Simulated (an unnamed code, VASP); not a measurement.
Two plane-wave programs on SiRu2

```
Si Ru
1.0
     0.00000    2.83588    2.83588
     2.83588    0.00000    2.83588
     2.83588    2.83588    0.00000
Si Ru
1 2
Direct
  0.00000 0.00000 0.00000
  0.75000 0.75000 0.75000
  0.50000 0.50000 0.50000
```

Alike in both runs: task single point; functional PBE; k mesh 6 × 6 × 6; occupations gaussian, width 0.1 eV; no spin polarisation.

```csv
,VASP,unnamed code
version,VASP 6.6.1,unnamed code
potentials or method,"VASP PAW PBE potentials, release 64 (Si, Ru_pv), cutoff 520 eV","scalar-relativistic, plane waves, PAW"
valence electrons in the cell,32,36
```

```csv
,VASP,unnamed code,unnamed code less VASP
gap on the k mesh at the Fermi level (eV),none,none,-
pressure (GPa),8.2,8.1,-0.07
```

A gap of «none» marks a metal or a gap that the smearing closes. The functional is the same, so the differences come from potentials, cutoffs and numerics. VASP's potentials hold 32 valence electrons a cell and the unnamed code's 36, so a difference there can come from the potentials and not from the codes.

Run times:

|  | VASP | unnamed code |
| --- | --- | --- |
| wall time | not given | 1.1 s |
| run on | 1 core | 1 thread |
| processor | Intel Xeon 8259CL | Intel Xeon Platinum 8488C (Sapphire Rapids) |
| launch command | `mpirun -np 1 vasp_std > vasp.out` | `dft run input.yaml --threads 1 --pin off --max-ram 2560MiB --backend cpu --events-out ev --progress --plain --runs-dir out` |

Each time is that of a single run on a shared host, so it is rough. A run may also have computed things that aren't shown. The unnamed code was a development build.
